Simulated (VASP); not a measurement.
# Al2W3 (P6/mmm) in VASP: further runs, part 2 of 2

VASP 6.6.1. The steps go on from the part before.

## 3. Single point, PBE

This run uses another cell than the first one, of 19.71 Å³/atom.

INCAR

```
PREC     = Accurate       # precision mode
ENCUT    = 500            # plane-wave cutoff, eV
EDIFF    = 1E-6           # SCF threshold, eV
ISMEAR   = 0              # smearing method
SIGMA    = 0.2            # smearing width, eV
LREAL    = F              # projectors in reciprocal space
LASPH    = T              # aspherical terms in the spheres
NELM     = 120            # most SCF steps
ALGO     = Normal         # electronic algorithm
ISIF     = 2              # what is computed and relaxed
LWAVE    = F              # write WAVECAR
LCHARG   = T              # write CHGCAR
GGA      = PE             # functional
LELF     = T              # ELF
LVHAR    = T            
NBANDS   = 32             # bands
GGA_COMPAT= F
```

KPOINTS

```
regular mesh
0
Gamma
  4 4 3
```

POSCAR

```
Al2W3
1.0
    4.7001720463     -0.0000000031      0.0000000000
   -2.3500860205      4.0704683958      0.0000000000
    0.0000000000      0.0000000000      5.1506478367
Al W
2 3
Direct
    0.3333333333      0.6666666667      0.5000000000
    0.6666666667      0.3333333333      0.5000000000
    0.3333333333      0.6666666667      0.0000000000
    0.6666666667      0.3333333333      0.0000000000
    0.0000000000      0.0000000000      0.0000000000
```

Potentials or basis: VASP PAW PBE potentials, release 64 (Al, W_sv).

Run with:

```sh
> cat potpaw_PBE.64/Al/POTCAR potpaw_PBE.64/W_sv/POTCAR > POTCAR
> mpirun -np 1 vasp_std > vasp.out
```

OUTCAR:

```text
PREC = Accurate
   ENCUT = 500
   EDIFF = 1E-6
   ISMEAR = 0
   LREAL = F
   LASPH = T
   NELM = 120
   ISIF = 2
   GGA = PE

 ion  position               nearest neighbor table
   1  0.333  0.667  0.500-   3 2.58   3 2.58   2 2.71   2 2.71   2 2.71
   2  0.667  0.333  0.500-   4 2.58   4 2.58   1 2.71   1 2.71   1 2.71
   3  0.333  0.667  0.000-   1 2.58   1 2.58   4 2.71   4 2.71   5 2.71   5 2.71   5 2.71   4 2.71

   4  0.667  0.333  0.000-   2 2.58   2 2.58   3 2.71   3 2.71   5 2.71   5 2.71   5 2.71   3 2.71

   5  0.000  0.000  0.000-   3 2.71   4 2.71   4 2.71   3 2.71   4 2.71   3 2.71

  LATTYP: Found a hexagonal cell.
 ALAT       =     4.7001720463
 C/A-ratio  =     1.0958424045

  Lattice vectors:

 A1 = (   4.7001720463,  -0.0000000031,   0.0000000000)
 A2 = (  -2.3500860205,   4.0704683958,   0.0000000000)
 A3 = (   0.0000000000,   0.0000000000,   5.1506478367)

Analysis of symmetry for initial positions (statically):
=====================================================================
 Subroutine PRICEL returns:
 Original cell was already a primitive cell.

 Routine SETGRP: Setting up the symmetry group for a
 hexagonal supercell.

 Subroutine GETGRP returns: Found 24 space group operations
 (whereof 24 operations were pure point group operations)
 out of a pool of 24 trial point group operations.

The static configuration has the point symmetry D_6h.

Analysis of symmetry for dynamics (positions and initial velocities):
=====================================================================
 Subroutine PRICEL returns:
 Original cell was already a primitive cell.

 Routine SETGRP: Setting up the symmetry group for a
 hexagonal supercell.

 Subroutine GETGRP returns: Found 24 space group operations
 (whereof 24 operations were pure point group operations)
 out of a pool of 24 trial point group operations.

The dynamic configuration has the point symmetry D_6h.

 Subroutine INISYM returns: Found 24 space group operations
 (whereof 24 operations are pure point group operations),
 and found     1 'primitive' translations

----------------------------------------------------------------------------------------

                                     Primitive cell

  volume of cell :      98.5417

  direct lattice vectors                    reciprocal lattice vectors
     4.700172046 -0.000000003  0.000000000     0.212758169  0.122835986  0.000000000
    -2.350086021  4.070468396  0.000000000     0.000000000  0.245671973  0.000000000
     0.000000000  0.000000000  5.150647837     0.000000000  0.000000000  0.194150334

  length of vectors
     4.700172046  4.700172046  5.150647837     0.245671973  0.245671973  0.194150334

  position of ions in fractional coordinates (direct lattice)
     0.333333333  0.666666667  0.500000000
     0.666666667  0.333333333  0.500000000
     0.333333333  0.666666667  0.000000000
     0.666666667  0.333333333  0.000000000
     0.000000000  0.000000000  0.000000000

  ion indices of the primitive-cell ions
   primitive index   ion index
                 1           1
                 2           2
                 3           3
                 4           4
                 5           5
[... 24 lines left out ...]

 Found      8 irreducible k-points:

 Following reciprocal coordinates:
            Coordinates               Weight
  0.000000  0.000000  0.000000      1.000000
  0.250000  0.000000  0.000000      6.000000
  0.500000  0.000000  0.000000      3.000000
  0.250000  0.250000  0.000000      6.000000
  0.000000  0.000000  0.333333      2.000000
  0.250000  0.000000  0.333333     12.000000
  0.500000  0.000000  0.333333      6.000000
  0.250000  0.250000  0.333333     12.000000
   k-points           NKPTS =      8   k-points in BZ     NKDIM =      8   number of bands    NBANDS=     32
   number of dos      NEDOS =    301   number of ions     NIONS =      5
   total plane-waves  NPLWV =  51840
   dimension x,y,z NGX =    36 NGY =   36 NGZ =   40
   dimension x,y,z NGXF=    72 NGYF=   72 NGZF=   80
   ions per type =               2   3
   NGX,Y,Z   is equivalent  to a cutoff of  12.73, 12.73, 12.91 a.u.
   NGXF,Y,Z  is equivalent  to a cutoff of  25.47, 25.47, 25.82 a.u.
 SYSTEM =  unknown system
   PREC   = accura    normal or accurate (medium, high low for compatibility)
   ISTART =      0    job   : 0-new  1-cont  2-samecut
   ICHARG =      2    charge: 1-file 2-atom 10-const
   ISPIN  =      1    spin polarized calculation?
   LNONCOLLINEAR =      F non collinear calculations
   LSORBIT =      F    spin-orbit coupling
   LASPH  =      T    aspherical Exc in radial PAW
   ENCUT  =  500.0 eV  36.75 Ry    6.06 a.u.   8.57  8.57  9.39*2*pi/ulx,y,z
   NELM   =    120;   NELMIN=  2; NELMDL= -5     # of ELM steps
   EDIFF  = 0.1E-05   stopping-criterion for ELM
   LREAL  =      F    real-space projection
   EDIFFG = 0.1E-04   stopping-criterion for IOM
   NSW    =      0    number of steps for IOM
   IBRION =     -1    ionic relax: 0-MD 1-quasi-New 2-CG
   NFREE  =      0    steps in history (QN), initial steepest desc. (CG)
   ISIF   =      2    stress and relaxation
   ISYM   =      2    0-nonsym 1-usesym 2-fastsym
   POTIM  = 0.5000    time-step for ionic-motion
   TEBEG  =    0.0;   TEEND  =   0.0 temperature during run
   PSTRESS=    0.0 pullay stress
   NELECT =      48.0000    total number of electrons
   NUPDOWN=      -1.0000    fix difference up-down
   EMIN   =  10.00;   EMAX   =-10.00  energy-range for DOS
   EFERMI =   0.00;   METHOD = LEGACY
   ISMEAR =     0;   SIGMA  =   0.20  broadening in eV -4-tet -1-fermi 0-gaus
   EFERMI_NEDOS =   21; number of points for ismear=-14 and -15
   IALGO  =     38    algorithm
   IMIX   =      4    mixing-type and parameters
     AMIX     =   0.40;   BMIX     =  1.00
     AMIX_MAG =   1.60;   BMIX_MAG =  1.00
  volume/ion in A,a.u.               =      19.71       133.00
  Fermi-wavevector in a.u.,A,eV,Ry     =   1.288097  2.434150 22.574704  1.659194
  Thomas-Fermi vector in A             =   2.420071
   LORBIT       =      0    0 simple, 1 ext, 2 COOP (PROOUT), +10 PAW based schemes
   GGA     = PE    functional components
   LHFCALC =     F    Hartree Fock is set to
   AEXX    =    0.0000 exact exchange contribution
   IVDW    =     0    specifies the selected vdW correction
   LEPSILON=     F    determine dielectric tensor
   LRPA    =     F    only Hartree local field effects (RPA)
 non-spin polarized calculation
 Gauss-broadening in eV      SIGMA  =   0.20
  energy-cutoff  :      500.00
  volume of cell :       98.54
 maximum number of plane-waves:      2557
 NGX is ok and might be reduce to    36

 number of electron      47.9999998 magnetization

 Free energy of the ion-electron system (eV)
  ---------------------------------------------------
  ext. energy  EPLUGINS =         0.00000000
  ---------------------------------------------------
  free energy    TOTEN  =       -40.70892416 eV

  energy without entropy =      -40.55615561  energy(sigma->0) =      -40.63253989

 E-fermi :   7.3892     XC(G=0): -11.0637

 val. band max:        7.3803359661   @ k =   0.5000   0.0000   0.3333
 cond. band min:       7.4030944897   @ k =   0.2500   0.2500   0.3333
 fundamental gap:      0.0227585236
 Fermi energy:         7.3891700229

 k-point     1 :       0.0000    0.0000    0.0000
  band No.  band energies     occupation
      1     -66.6504      2.00000
      2     -66.3480      2.00000
      3     -66.2654      2.00000
      4     -31.0386      2.00000
      5     -31.0239      2.00000
      6     -31.0239      2.00000
[... 269 lines left out ...]
     31       9.9223      0.00000
     32      11.3192      0.00000

------------------------ aborting loop because EDIFF is reached ----------------------------------------

  FORCE on cell =-STRESS in cart. coord.  units (eV):
  Direction    XX          YY          ZZ          XY          YZ          ZX
  --------------------------------------------------------------------------------------
  -------------------------------------------------------------------------------------
  Total        0.6642886      0.6642886      0.0401912     -0.0000000     -0.0000000      0.0000000
  in kB       10.8005880     10.8005880      0.6534632     -0.0000000     -0.0000000      0.0000000
  external PRESSURE =       7.4182131 kB  Pullay stress =       0.0000000 kB

 VOLUME and BASIS-vectors are now :
 -----------------------------------------------------------------------------
  energy-cutoff  :      500.00
  volume of cell :       98.54
      direct lattice vectors                 reciprocal lattice vectors
     4.700172046 -0.000000003  0.000000000     0.212758169  0.122835986  0.000000000
    -2.350086021  4.070468396  0.000000000     0.000000000  0.245671973  0.000000000
     0.000000000  0.000000000  5.150647837     0.000000000  0.000000000  0.194150334

 POSITION                                       TOTAL-FORCE (eV/Angst)
 -----------------------------------------------------------------------------------
      0.00000      2.71365      2.57532        -0.000000     -0.000000      0.000000
      2.35009      1.35682      2.57532         0.000000     -0.000000      0.000000
      0.00000      2.71365      0.00000        -0.000000      0.000000     -0.000000
      2.35009      1.35682      0.00000         0.000000     -0.000000      0.000000
      0.00000      0.00000      0.00000         0.000000     -0.000000      0.000000
 -----------------------------------------------------------------------------------
    total drift:                                0.000000      0.000000      0.000000

  FREE ENERGIE OF THE ION-ELECTRON SYSTEM (eV)
  ---------------------------------------------------
  free  energy   TOTEN  =       -40.7089241617 eV

  energy  without entropy=      -40.5561556094  energy(sigma->0) =      -40.63253989
```

Wall time 36 s (1 thread of Intel Xeon 8481C, shared host); peak memory 0.22 GiB.

What came out:

```
Free energy            : -40.7089 eV
Pressure               : 0.7 GPa
Band gap on the k mesh : zero (bands 24 and 25 overlap by 0.36 eV)
```

Stress tensor (GPa, compression positive):
```
1.08 0.00 0.00
0.00 1.08 0.00
0.00 0.00 0.07
```

Levels at points of the mesh, in eV from the Fermi level:
```
           k point  band 20  band 21  band 22  band 23  band 24  band 25  band 26  band 27  band 28  band 29
(0.00, 0.00, 0.00)    -1.87    -1.55    -1.55    -1.43    -1.43    -0.21    -0.21     0.08     1.08     1.08
(0.50, 0.00, 0.00)    -2.56    -2.18    -2.17    -1.53    -1.26     1.77     1.87     1.90     1.94     1.98
```

Caveat: the k points lie up to 0.41 Å⁻¹ apart; spin-orbit coupling is left out, which moves the levels of the heavy elements.

The gap in the log of VASP goes by the Fermi energy; the results here count the filled bands.